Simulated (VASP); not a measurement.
# CaO in VASP: further runs

The runs below take CaO through single point, with PBE, r2SCAN.

Program: VASP 6.6.1. These are calculated values, not measurements. Logs are shortened: lines on timing, memory, paths and dates and some standing lists are left out, and cuts for length are marked.

### Step 1. The cell of the first run

The structure is trigonal, space group R3m (No. 160). The conventional cell has a = 3.686 Å, b = 3.686 Å, c = 9.442 Å, α = 90.00°, β = 90.00°, γ = 120.00°. Within 3.0 Å of Ca (site symmetry 3m) lie 4 O at 2.28 to 2.32 Å. O (site symmetry 3m) has 4 Ca at 2.28 to 2.32 Å within 3.0 Å.

### Step 2. Single point, PBE (strain along [111] +4.6%)

The input, INCAR:

```
SYSTEM = CaO
PREC = Accurate
ENCUT = 520
EDIFF = 1E-6
ISMEAR = -1
SIGMA = 0.02
LREAL = .False.
LASPH = .True.
NELM = 80
ALGO = Normal
ISIF = 2
LWAVE = .False.
LCHARG = .True.
GGA = PE
LELF = .True.
LVHAR = .True.
NBANDS = 15
```

The input, KPOINTS:

```
regular mesh
0
Gamma
  8 8 8
  0 0 0
```

The input, POSCAR:

```
CaO
1.0
    0.0792446449      2.6859763866      2.6859763866
    2.6859763866      0.0792446449      2.6859763866
    2.6859763866      2.6859763866      0.0792446449
Ca O
1 1
Direct
    0.0020546373      0.0020546373      0.0020546373
    0.2479453627      0.2479453627      0.2479453627
```

Potentials or basis: VASP PAW PBE potentials, release 64 (Ca_sv, O).

Launch:

```sh
> cat potpaw_PBE.64/Ca_sv/POTCAR potpaw_PBE.64/O/POTCAR > POTCAR
> mpirun -np 1 vasp_std > vasp.out
```

OUTCAR:

```text
SYSTEM = CaO
   PREC = Accurate
   ENCUT = 520
   EDIFF = 1E-6
   ISMEAR = -1
   LREAL = .False.
   LASPH = .True.
   NELM = 80
   ISIF = 2
   GGA = PE

 ion  position               nearest neighbor table
   1  0.002  0.002  0.002-   2 2.28   2 2.28   2 2.28   2 2.32
   2  0.248  0.248  0.248-   1 2.28   1 2.28   1 2.28   1 2.32

  LATTYP: Found a trigonal (rhomboedric) cell.
 ALAT       =     3.7993707390
 COS(alpha) =     0.5292727573

  Lattice vectors:

 A1 = (   0.0792446449,   2.6859763866,   2.6859763866)
 A2 = (   2.6859763866,   0.0792446449,   2.6859763866)
 A3 = (   2.6859763866,   2.6859763866,   0.0792446449)

Analysis of symmetry for initial positions (statically):
=====================================================================
 Subroutine PRICEL returns:
 Original cell was already a primitive cell.

 Routine SETGRP: Setting up the symmetry group for a
 trigonal (rhombohedral) supercell.

 Subroutine GETGRP returns: Found  6 space group operations
 (whereof  6 operations were pure point group operations)
 out of a pool of 12 trial point group operations.

The static configuration has the point symmetry C_3v.

Analysis of symmetry for dynamics (positions and initial velocities):
=====================================================================
 Subroutine PRICEL returns:
 Original cell was already a primitive cell.

 Routine SETGRP: Setting up the symmetry group for a
 trigonal (rhombohedral) supercell.

 Subroutine GETGRP returns: Found  6 space group operations
 (whereof  6 operations were pure point group operations)
 out of a pool of 12 trial point group operations.

The dynamic configuration has the point symmetry C_3v.

 Subroutine INISYM returns: Found  6 space group operations
 (whereof  6 operations are pure point group operations),
 and found     1 'primitive' translations

----------------------------------------------------------------------------------------

                                     Primitive cell

  volume of cell :      37.0412

  direct lattice vectors                    reciprocal lattice vectors
     0.079244645  2.685976387  2.685976387    -0.194599446  0.189022690  0.189022690
     2.685976387  0.079244645  2.685976387     0.189022690 -0.194599446  0.189022690
     2.685976387  2.685976387  0.079244645     0.189022690  0.189022690 -0.194599446

  length of vectors
     3.799370739  3.799370739  3.799370739     0.330647999  0.330647999  0.330647999
[... 89 lines left out ...]
   POTIM  = 0.5000    time-step for ionic-motion
   TEBEG  =    0.0;   TEEND  =   0.0 temperature during run
   PSTRESS=    0.0 pullay stress
   NELECT =      16.0000    total number of electrons
   NUPDOWN=      -1.0000    fix difference up-down
   EMIN   =  10.00;   EMAX   =-10.00  energy-range for DOS
   EFERMI =   0.00;   METHOD = LEGACY
   ISMEAR =    -1;   SIGMA  =   0.02  broadening in eV -4-tet -1-fermi 0-gaus
   EFERMI_NEDOS =   21; number of points for ismear=-14 and -15
   IALGO  =     38    algorithm
   IMIX   =      4    mixing-type and parameters
     AMIX     =   0.40;   BMIX     =  1.00
     AMIX_MAG =   1.60;   BMIX_MAG =  1.00
  volume/ion in A,a.u.               =      18.52       124.98
  Fermi-wavevector in a.u.,A,eV,Ry     =   1.237523  2.338579 20.836823  1.531463
  Thomas-Fermi vector in A             =   2.372087
   LORBIT       =      0    0 simple, 1 ext, 2 COOP (PROOUT), +10 PAW based schemes
   GGA     = PE    functional components
   LHFCALC =     F    Hartree Fock is set to
   AEXX    =    0.0000 exact exchange contribution
   IVDW    =     0    specifies the selected vdW correction
   LEPSILON=     F    determine dielectric tensor
   LRPA    =     F    only Hartree local field effects (RPA)
 non-spin polarized calculation
  energy-cutoff  :      520.00
  volume of cell :       37.04
 maximum number of plane-waves:      1009
   NGX = 15   NGY = 15   NGZ = 15

 number of electron      16.0000002 magnetization

 Free energy of the ion-electron system (eV)
  ---------------------------------------------------
  ext. energy  EPLUGINS =         0.00000000
  ---------------------------------------------------
  free energy    TOTEN  =       -12.42857456 eV

  energy without entropy =      -12.42857456  energy(sigma->0) =      -12.42857456

 E-fermi :   0.7435     XC(G=0):  -8.8544

 val. band max:        0.3187390878   @ k =   0.5000   0.5000   0.0000
 cond. band min:       3.4546784146   @ k =   0.0000   0.0000   0.0000
 fundamental gap:      3.1359393268
 Fermi energy:         0.7434652536

 k-point     1 :       0.0000    0.0000    0.0000
  band No.  band energies     occupation
      1     -37.0684      2.00000
      2     -18.0163      2.00000
      3     -18.0148      2.00000
      4     -18.0148      2.00000
      5     -14.4297      2.00000
      6      -0.3483      2.00000
      7      -0.2076      2.00000
      8      -0.2076      2.00000
      9       3.4547      0.00000
     10       8.0585      0.00000
     11       8.0585      0.00000
     12       9.5333      0.00000
     13       9.6096      0.00000
     14       9.6096      0.00000
[... 401 lines left out ...]
      2     -18.4028      2.00000
      3     -18.0884      2.00000
      4     -18.0450      2.00000
      5     -14.0126      2.00000
      6      -0.6581      2.00000
      7      -0.1477      2.00000
      8      -0.0522      2.00000
      9       5.5691      0.00000
     10       7.5467      0.00000
     11       7.6715      0.00000
     12       8.7887      0.00000
     13       9.7236      0.00000
     14       9.9855      0.00000
     15      12.7801      0.00000

 [... further k-points ...]

------------------------ aborting loop because EDIFF is reached ----------------------------------------

  FORCE on cell =-STRESS in cart. coord.  units (eV):
  Direction    XX          YY          ZZ          XY          YZ          ZX
  --------------------------------------------------------------------------------------
  -------------------------------------------------------------------------------------
  Total       -0.3705531     -0.3705531     -0.3705531     -0.2820918     -0.2820918     -0.2820918
  in kB      -16.0278926    -16.0278926    -16.0278926    -12.2015898    -12.2015898    -12.2015898
  external PRESSURE =     -16.0278926 kB  Pullay stress =       0.0000000 kB

 VOLUME and BASIS-vectors are now :
 -----------------------------------------------------------------------------
  energy-cutoff  :      520.00
  volume of cell :       37.04
      direct lattice vectors                 reciprocal lattice vectors
     0.079244645  2.685976387  2.685976387    -0.194599446  0.189022690  0.189022690
     2.685976387  0.079244645  2.685976387     0.189022690 -0.194599446  0.189022690
     2.685976387  2.685976387  0.079244645     0.189022690  0.189022690 -0.194599446

 POSITION                                       TOTAL-FORCE (eV/Angst)
 -----------------------------------------------------------------------------------
      0.01120      0.01120      0.01120         0.002173      0.002173      0.002173
      1.35160      1.35160      1.35160        -0.002173     -0.002173     -0.002173
 -----------------------------------------------------------------------------------
    total drift:                                0.000191      0.000191      0.000191

  FREE ENERGIE OF THE ION-ELECTRON SYSTEM (eV)
  ---------------------------------------------------
  free  energy   TOTEN  =       -12.4285745564 eV

  energy  without entropy=      -12.4285745564  energy(sigma->0) =      -12.42857456
```

Run time: 20 s. Hardware: 1 thread of Intel Xeon Platinum 8488C (Sapphire Rapids), shared host; peak memory 0.17 GiB.

What came out:

- Free energy: -12.4286 eV
- Pressure: -1.6 GPa
- Largest force: 0.004 eV/Å
- Band gap on the k mesh: 3.14 eV (least direct gap 3.66 eV)

Forces in eV/Å, atoms in the order of the input:
```
Ca   0.002  0.002  0.002
O   -0.002 -0.002 -0.002
```

Stress tensor (GPa, compression positive):
```
-1.60 -1.22 -1.22
-1.22 -1.60 -1.22
-1.22 -1.22 -1.60
```

Levels at points of the mesh, in eV from the valence-band top:
| k point | band 5 | band 6 | band 7 | band 8 | band 9 | band 10 | band 11 | band 12 |
| --- | --- | --- | --- | --- | --- | --- | --- | --- |
| (0.00, 0.00, 0.00) | -14.75 | -0.67 | -0.53 | -0.53 | 3.14 | 7.74 | 7.74 | 9.21 |
| (0.50, 0.00, 0.00) | -14.21 | -0.97 | -0.38 | -0.33 | 5.96 | 7.35 | 7.87 | 8.01 |
| (0.50, 0.50, 0.00) | -14.04 | -1.36 | -0.07 | 0.00 | 4.82 | 6.45 | 8.72 | 9.01 |
| (0.50, 0.50, 0.50) | -14.19 | -1.10 | -0.29 | -0.29 | 5.94 | 7.65 | 7.65 | 7.91 |

Caveat: the cell differs from its parent crystal (strain along [111] +4.6%); the structure was generated, so it needn't be the stable form of CaO. A k mesh can miss the band edges.

### Step 3. Single point, r2SCAN (biaxial xy strain -1.3%)

The input, POSCAR:

```
CaO
1.0
    0.0000000000      2.5728442290      2.6067317416
    2.5728442290      0.0000000000      2.6067317416
    2.5728442290      2.5728442290      0.0000000000
Ca O
1 1
Direct
    0.0000000000      0.0000000000      0.0000000000
    0.2500000000      0.2500000000      0.2500000000
```

The input, INCAR.step1:

```
ALGO = Normal
EDIFF = 1E-4
ENCUT = 520
GGA = PE
ISMEAR = 0
LASPH = True
LCHARG = False
LREAL = False
LWAVE = True
NBANDS = 15
NELM = 80
PREC = Accurate
SIGMA = 0.01
```

The input, INCAR.step2:

```
ALGO = Normal
EDIFF = 1E-6
ENCUT = 520
ISIF = 2
ISMEAR = 0
ISTART = 1
LASPH = True
LCHARG = True
LELF = True
LMIXTAU = True
LREAL = False
LVHAR = True
LWAVE = False
METAGGA = R2SCAN
NBANDS = 15
NELM = 80
PREC = Accurate
SIGMA = 0.01
```

The input, KPOINTS:

```
k-points
0
Gamma
  8 8 8
```

Potentials or basis: VASP PAW PBE potentials, release 64 (Ca_sv, O).

Launch:

```sh
> cat potpaw_PBE.64/Ca_sv/POTCAR potpaw_PBE.64/O/POTCAR > POTCAR
> cp INCAR.step1 INCAR
> mpirun -np 1 vasp_std > vasp.out
> cp INCAR.step2 INCAR
> mpirun -np 1 vasp_std > vasp.out
```

Run time: 86 s. Hardware: 1 thread of Intel Xeon Platinum 8488C (Sapphire Rapids), shared host; peak memory 0.18 GiB.

Results (log left out):

```
Free energy            : -18.9275 eV
Pressure               : 3.3 GPa
Band gap on the k mesh : 3.81 eV (least direct gap 4.50 eV)
```

Stress tensor (GPa, compression positive):
```
3.30 0.00 0.00
0.00 3.30 0.00
0.00 0.00 3.15
```

Levels at points of the mesh, in eV from the valence-band top:
```tsv
k point	band 5	band 6	band 7	band 8	band 9	band 10	band 11	band 12
(0.00, 0.00, 0.00)	-15.81	-0.69	-0.68	-0.68	3.81	8.70	8.80	10.37
(0.50, 0.00, 0.00)	-15.00	-1.02	-0.42	-0.39	6.66	8.62	8.65	8.96
(0.50, 0.50, 0.00)	-14.75	-1.50	0.00	0.00	5.34	7.27	9.88	10.18
(0.50, 0.00, 0.50)	-14.77	-1.49	-0.02	-0.02	5.39	7.30	9.88	10.17
```

Caveat: the cell differs from its parent crystal (biaxial xy strain -1.3%); the cell stands under pressure; the structure was generated, so it needn't be the stable form of CaO; the PAW data sets were made with another functional, which shifts forces and pressure a little. A k mesh can miss the band edges.

### Step 4. Single point, r2SCAN (strain along [111] +4.6%)

The input, POSCAR:

```
CaO
1.0
    0.0792446449      2.6859763866      2.6859763866
    2.6859763866      0.0792446449      2.6859763866
    2.6859763866      2.6859763866      0.0792446449
Ca O
1 1
Direct
    0.0020546373      0.0020546373      0.0020546373
    0.2479453627      0.2479453627      0.2479453627
```

The input, INCAR.step1:

```
SYSTEM = CaO
PREC     = Accurate       ! precision mode
ENCUT    = 520            ! plane-wave cutoff, eV
ISMEAR   = 0              ! smearing method
SIGMA    = 0.01           ! smearing width, eV
LREAL    = .False.        ! projectors in reciprocal space
LASPH    = .True.         ! aspherical terms in the spheres
NELM     = 80             ! most SCF steps
NBANDS   = 15             ! bands
GGA      = PE             ! functional
ALGO     = Normal         ! electronic algorithm
EDIFF    = 1E-4           ! SCF threshold, eV
LWAVE    = .True.         ! write WAVECAR
LCHARG   = .False.        ! write CHGCAR
```

The input, INCAR.step2:

```
SYSTEM = CaO
PREC     = Accurate       ! precision mode
ENCUT    = 520            ! plane-wave cutoff, eV
EDIFF    = 1E-6           ! SCF threshold, eV
ISMEAR   = 0              ! smearing method
SIGMA    = 0.01           ! smearing width, eV
LREAL    = .False.        ! projectors in reciprocal space
LASPH    = .True.         ! aspherical terms in the spheres
NELM     = 80             ! most SCF steps
ALGO     = Normal         ! electronic algorithm
ISIF     = 2              ! what is computed and relaxed
LWAVE    = .False.        ! write WAVECAR
LCHARG   = .False.        ! write CHGCAR
METAGGA  = R2SCAN         ! meta-GGA
LMIXTAU  = .True.       
NBANDS   = 15             ! bands
ISTART   = 1
```

The input, KPOINTS:

```
regular mesh
0
Gamma
  8 8 8
  0 0 0
```

Launch:

```sh
> cat potpaw_PBE.64/Ca_sv/POTCAR potpaw_PBE.64/O/POTCAR > POTCAR
> cp INCAR.step1 INCAR
> mpirun -np 1 vasp_std > vasp.out
> cp INCAR.step2 INCAR
> mpirun -np 1 vasp_std > vasp.out
```

Wall time 1.9 min (1 thread of Intel Xeon Platinum 8488C (Sapphire Rapids), shared host); peak memory 0.19 GiB.

It converged, with:

| Item | Value |
| --- | --- |
| Free energy | -18.9197 eV |
| Pressure | -2.7 GPa |
| Largest force | 0.014 eV/Å |
| Band gap on the k mesh | 3.54 eV (least direct gap 4.07 eV) |

Forces in eV/Å, atoms in the order of the input:
```
Ca   0.008  0.008  0.008
O   -0.008 -0.008 -0.008
```

Stress tensor (GPa, compression positive):
```
-2.66 -1.29 -1.29
-1.29 -2.66 -1.29
-1.29 -1.29 -2.66
```

Levels at points of the mesh, in eV from the valence-band top:
```csv
k point,band 5,band 6,band 7,band 8,band 9,band 10,band 11,band 12
"(0.00, 0.00, 0.00)",-15.71,-0.67,-0.52,-0.52,3.54,8.41,8.41,9.89
"(0.50, 0.00, 0.00)",-15.11,-0.96,-0.38,-0.33,6.40,7.98,8.53,8.60
"(0.50, 0.50, 0.00)",-14.92,-1.36,-0.07,0.00,5.22,7.03,9.44,9.70
"(0.50, 0.50, 0.50)",-15.09,-1.09,-0.29,-0.29,6.38,8.30,8.30,8.49
```

Caveat: the cell differs from its parent crystal (strain along [111] +4.6%); the structure was generated, so it needn't be the stable form of CaO; the PAW data sets were made with another functional, which shifts forces and pressure a little. A k mesh can miss the band edges.

### Step 5. Summary

| level | cell | smearing | gap on the mesh (eV) | pressure (GPa) |
| --- | --- | --- | --- | --- |
| PBE | a = 3.799 Å, angles 58.0°, 2 atoms, strain along [111] +4.6% | fermi-dirac 0.02 eV | 3.14 | -1.6 |
| r2SCAN | a = 3.663, b = 3.663, c = 3.639 Å, angles 60.2, 60.2, 59.6°, 2 atoms, biaxial xy strain -1.3% | gaussian 0.01 eV | 3.81 | 3.3 |
| r2SCAN | a = 3.799 Å, angles 58.0°, 2 atoms, strain along [111] +4.6% | gaussian 0.01 eV | 3.54 | -2.7 |

Alike in all rows: task single point; potentials or basis VASP PAW PBE potentials, release 64 (Ca_sv, O); no spin polarisation; k mesh 8 × 8 × 8; cutoff (eV) 520.

Caveats: the structure was generated, so it needn't be the stable form of CaO; the PAW data sets were made with another functional, which shifts forces and pressure a little (at least some runs); the cell stands under pressure (at least some runs).

Absolute energies hang on the potentials; compare differences alone.
